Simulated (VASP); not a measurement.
# F: single point with PBEsol

Crystal: F.

```
CELL_PARAMETERS angstrom
0.00000 1.57081 1.57081
1.57081 0.00000 1.57081
1.57081 1.57081 0.00000
ATOMIC_POSITIONS crystal
F 0.00000 0.00000 0.00000
```

```yaml
Program: VASP 6.6.1
Task: single point
Functional: PBEsol
Potentials_or_basis: VASP PAW PBE potentials, release 64 (F)
Cutoff: 600 eV
k_mesh: 19 × 19 × 19
Occupations: fermi-dirac, width 0.08 eV
Spin: no spin polarisation
```

```yaml
Pressure: 18.6 GPa
Band_gap_on_the_k_mesh: zero (an odd number of electrons rules out a gap without spin polarisation)
```

Levels at points of the mesh, in eV from the Fermi level:
| k point | band 1 | band 2 | band 3 | band 4 | band 5 | band 6 | band 7 | band 8 | band 9 |
| --- | --- | --- | --- | --- | --- | --- | --- | --- | --- |
| (0.00, 0.00, 0.00) | -23.58 | 0.82 | 0.82 | 0.82 | 16.30 | 38.33 | 38.33 | 38.33 | 42.80 |

Run time: 15 s on 1 thread of Intel(R) Xeon(R) Processor (Emerald Rapids) (shared host), peak memory 0.13 GiB.

Caveat: the cell stands under pressure; the nearest neighbours stand farther apart than a usual bond; the PAW data sets were made with another functional, which shifts forces and pressure a little; an odd number of electrons without spin polarisation forces a metal; a magnetic or distorted state may lie lower.
